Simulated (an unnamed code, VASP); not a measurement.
**Mg in VASP and in the unnamed code**

```
CELL_PARAMETERS angstrom
0.00000 3.15382 3.15382
3.15382 0.00000 3.15382
3.15382 3.15382 0.00000
ATOMIC_POSITIONS crystal
Mg 0.12500 0.12500 0.12500
Mg 0.87500 0.87500 0.87500
```

Alike in both runs: task relaxation of cell and atoms; functional PBEsol; k mesh 9 × 9 × 9; occupations fermi-dirac, width 0.1 eV; no spin polarisation.

|  | VASP | unnamed code |
| --- | --- | --- |
| version | VASP 6.6.1 | unnamed code |
| potentials or method | VASP PAW PBE potentials, release 64 (Mg), cutoff 600 eV | plane waves (420 eV) with PAW, scalar-relativistic |
| valence electrons in the cell | 4 | 20 |

```csv
,VASP,unnamed code,unnamed code less VASP
relaxed volume (Å³/atom),38.86,38.86,0.000
relaxed length of the cell vector where the two differ most in proportion (Å),4.790,4.790,0.0000
```

VASP's potentials were made for PBE, not for PBEsol, and the unnamed code warns of the same on its side. VASP's potentials hold 4 valence electrons a cell and the unnamed code's 20, so a difference there can come from the potentials and not from the codes.

Noted on VASP's run: the volume moved by over 15 %.
